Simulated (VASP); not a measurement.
Be2WN3, 6 atoms in the cell. The structure is hexagonal, space group P-6m2 (No. 187). The conventional cell has a = 3.366 Å, b = 3.366 Å, c = 6.033 Å, α = 90.00°, β = 90.00°, γ = 120.00°. Within 2.8 Å of Be (site symmetry 3m) lie 1 Be at 2.04 Å and 9 N at 2.19 to 2.79 Å and 3 W at 2.79 Å. Within 2.6 Å of W (site symmetry -6m2) lie 3 N at 1.94 Å. N (site symmetry -6m2) has 3 N at 1.94 Å and 6 Be at 2.19 Å within 2.6 Å. Within 2.6 Å of N (site symmetry -6m2) lie 3 W at 1.94 Å. Within 2.6 Å of N (site symmetry -6m2) lie 3 N at 1.94 Å and 6 Be at 2.19 Å. The cell was built from a structure type or drawn by symmetry, and may not be a known phase.

* Program: VASP 6.6.1
* Task: single point
* Functional: PBE
* Potentials or basis: VASP PAW PBE potentials, release 64 (Be, W_sv, N)
* Cutoff: 600 eV
* k mesh: 4 × 4 × 2
* Occupations: gaussian, width 0.15 eV
* Spin: no spin polarisation
* Dipole correction: no
* Further INCAR settings: ALGO = Normal; EDIFF = 1e-06; NBANDS = 26

Potentials or basis: VASP PAW PBE potentials, release 64 (Be, W_sv, N).

Launch:

```sh
$ cat potpaw_PBE.64/Be/POTCAR potpaw_PBE.64/W_sv/POTCAR potpaw_PBE.64/N/POTCAR > POTCAR
$ mpirun -np 1 vasp_std > vasp.out
```

Hardware: 1 thread of Intel Xeon 8259CL (shared host).

**Question.** Estimate the wall time of this run.

**Answer.** Run time: 36 s on 1 thread of Intel Xeon 8259CL, on a shared host, peak memory 0.19 GiB. Counts: scf iterations 17, k points 8.
